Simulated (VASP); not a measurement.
# Li2S (Fm-3m) in VASP: further runs, part 2 of 2

VASP 6.6.1. Earlier steps stand in the parts before.

## 4. Relaxation of volume and atoms at fixed shape, PBE

This run uses another cell than the first one, of 15.34 Å³/atom.

The input, INCAR:

```
SYSTEM = Li2S
PREC = Accurate
ENCUT = 750
EDIFF = 1E-7
ISMEAR = -1
SIGMA = 0.05
LREAL = .FALSE.
LASPH = .TRUE.
NELM = 120
ALGO = Normal
ISIF = 8
LWAVE = .FALSE.
LCHARG = .FALSE.
GGA = PE
IBRION = 2
NSW = 80
EDIFFG = -0.01
GGA_COMPAT = .FALSE.
NELMIN = 4
```

The input, KPOINTS:

```
Automatic mesh
0
G
  5 5 5
  0 0 0
```

The input, POSCAR:

```
Li2S
1.0
    0.0000000000      2.8445000000      2.8445000000
    2.8445000000      0.0000000000      2.8445000000
    2.8445000000      2.8445000000      0.0000000000
Li S
2 1
Direct
    0.2500000000      0.2500000000      0.2500000000
    0.7500000000      0.7500000000      0.7500000000
    0.0000000000      0.0000000000      0.0000000000
```

Potentials or basis: VASP PAW PBE potentials, release 64 (Li_sv, S).

The run is started by

```sh
cat potpaw_PBE.64/Li_sv/POTCAR potpaw_PBE.64/S/POTCAR > POTCAR
mpirun -np 1 vasp_std > vasp.out
```

OUTCAR:

```text
SYSTEM = Li2S
   PREC = Accurate
   ENCUT = 750
   EDIFF = 1E-7
   ISMEAR = -1
   LREAL = .FALSE.
   LASPH = .TRUE.
   NELM = 120
   ISIF = 8
   GGA = PE
   IBRION = 2
   NSW = 80
   EDIFFG = -0.01
   NELMIN = 4

 ion  position               nearest neighbor table
   1  0.250  0.250  0.250-   3 2.46   3 2.46   3 2.46   3 2.46
   2  0.750  0.750  0.750-   3 2.46   3 2.46   3 2.46   3 2.46
   3  0.000  0.000  0.000-   2 2.46   2 2.46   2 2.46   1 2.46   2 2.46   1 2.46   1 2.46   1 2.46

  LATTYP: Found a face centered cubic cell.
 ALAT       =     5.6890000000

  Lattice vectors:

 A1 = (   0.0000000000,   2.8445000000,   2.8445000000)
 A2 = (   2.8445000000,   0.0000000000,   2.8445000000)
 A3 = (   2.8445000000,   2.8445000000,   0.0000000000)

Analysis of symmetry for initial positions (statically):
=====================================================================
 Subroutine PRICEL returns:
 Original cell was already a primitive cell.

 Routine SETGRP: Setting up the symmetry group for a
[... 211 lines left out ...]
      1     -42.6973      2.00000
      2     -42.6546      2.00000
      3      -9.5558      2.00000
      4       1.4724      2.00000
      5       1.4724      2.00000
      6       1.4724      2.00000
      7       5.7484      0.00000
      8       7.7024      0.00000
      9       7.7024      0.00000
     10       7.7024      0.00000
[... 105 lines left out ...]
 k-point    10 :      -0.4000    0.4000    0.2000
  band No.  band energies     occupation
      1     -42.6785      2.00000
      2     -42.6714      2.00000
      3      -9.0221      2.00000
      4      -0.7224      2.00000
      5      -0.1505      2.00000
      6       0.2053      2.00000
      7       6.8069      0.00000
      8       8.7293      0.00000
      9       9.6691      0.00000
     10      11.6581      0.00000

------------------------ aborting loop because EDIFF is reached ----------------------------------------

  FORCE on cell =-STRESS in cart. coord.  units (eV):
  Direction    XX          YY          ZZ          XY          YZ          ZX
  --------------------------------------------------------------------------------------
  -------------------------------------------------------------------------------------
  Total        0.0276817      0.0276817      0.0276817      0.0000000      0.0000000     -0.0000000
  in kB        0.9602598      0.9602598      0.9602598      0.0000000      0.0000000     -0.0000000
  external PRESSURE =       0.9602598 kB  Pullay stress =       0.0000000 kB

 VOLUME and BASIS-vectors are now :
 -----------------------------------------------------------------------------
  energy-cutoff  :      750.00
  volume of cell :       46.19
      direct lattice vectors                 reciprocal lattice vectors
     0.000000000  2.847704674  2.847704674    -0.175580005  0.175580005  0.175580005
     2.847704674  0.000000000  2.847704674     0.175580005 -0.175580005  0.175580005
     2.847704674  2.847704674  0.000000000     0.175580005  0.175580005 -0.175580005

 POSITION                                       TOTAL-FORCE (eV/Angst)
 -----------------------------------------------------------------------------------
      1.42385      1.42385      1.42385        -0.000000     -0.000000     -0.000000
      4.27156      4.27156      4.27156         0.000000      0.000000      0.000000
      5.69541      2.84770      2.84770         0.000000     -0.000000      0.000000
 -----------------------------------------------------------------------------------
    total drift:                                0.000000      0.000000      0.000000

  FREE ENERGIE OF THE ION-ELECTRON SYSTEM (eV)
  ---------------------------------------------------
  free  energy   TOTEN  =       -11.9935069637 eV

  energy  without entropy=      -11.9935069637  energy(sigma->0) =      -11.99350696

 reached required accuracy - stopping structural energy minimisation
```

CONTCAR:

```text
Li2S
   1.00000000000000
     0.0000000000000000    2.8477046739340972    2.8477046739340972
     2.8477046739340972    0.0000000000000000    2.8477046739340972
     2.8477046739340972    2.8477046739340972    0.0000000000000000
  Li              S
     2     1
Direct
     0.2500000000000000    0.2500000000000000    0.2500000000000000
     0.7500000000000000    0.7500000000000000    0.7500000000000000
     0.0000000000000000    1.0000000000000000    1.0000000000000000

  0.00000000E+00  0.00000000E+00  0.00000000E+00
  0.00000000E+00  0.00000000E+00  0.00000000E+00
  0.00000000E+00  0.00000000E+00  0.00000000E+00
```

It took 13 s on 1 thread of Intel Xeon Platinum 8259CL at 2.50GHz (Skylake/Cascade Lake), shared host; peak memory 0.2 GiB.

Results:

```yaml
Free_energy: -11.9935 eV
Relaxed_volume: 15.40 Å³/atom
Relaxed_cell: a = 4.027 Å, b = 4.027 Å, c = 4.027 Å, α = 60.00°, β = 60.00°, γ = 60.00°
Space_group_after_relaxing_to_0.1_Å: Fm-3m (No. 225)
Energy_gained_by_relaxing: 0.1 meV/atom
Ionic_steps: 2
Pressure_after_relaxing: 0.1 GPa
Band_gap_on_the_k_mesh: 3.67 eV (least direct gap 4.28 eV)
```

Step by step:
```
step  energy change (eV)  largest force (eV/Å)  pressure (GPa)  volume (Å³)
   1              0.0000                0.0000            0.24        46.03
   2             -0.0002                0.0000            0.10        46.19
```

Final structure:
```
Li S
1.0
     0.00000    2.84770    2.84770
     2.84770    0.00000    2.84770
     2.84770    2.84770    0.00000
Li S
2 1
Direct
  0.25000 0.25000 0.25000
  0.75000 0.75000 0.75000
  0.00000 0.00000 0.00000
```

Levels at points of the mesh, in eV from the valence-band top:
```csv
k point,band 3,band 4,band 5,band 6,band 7,band 8,band 9,band 10
"(0.00, 0.00, 0.00)",-11.03,0.00,0.00,0.00,4.28,6.23,6.23,6.23
```

Caveat: an odd mesh through Γ misses points on the zone boundary, where band edges can lie. A hybrid or GW would open this gap; PBE tends to underestimate it.
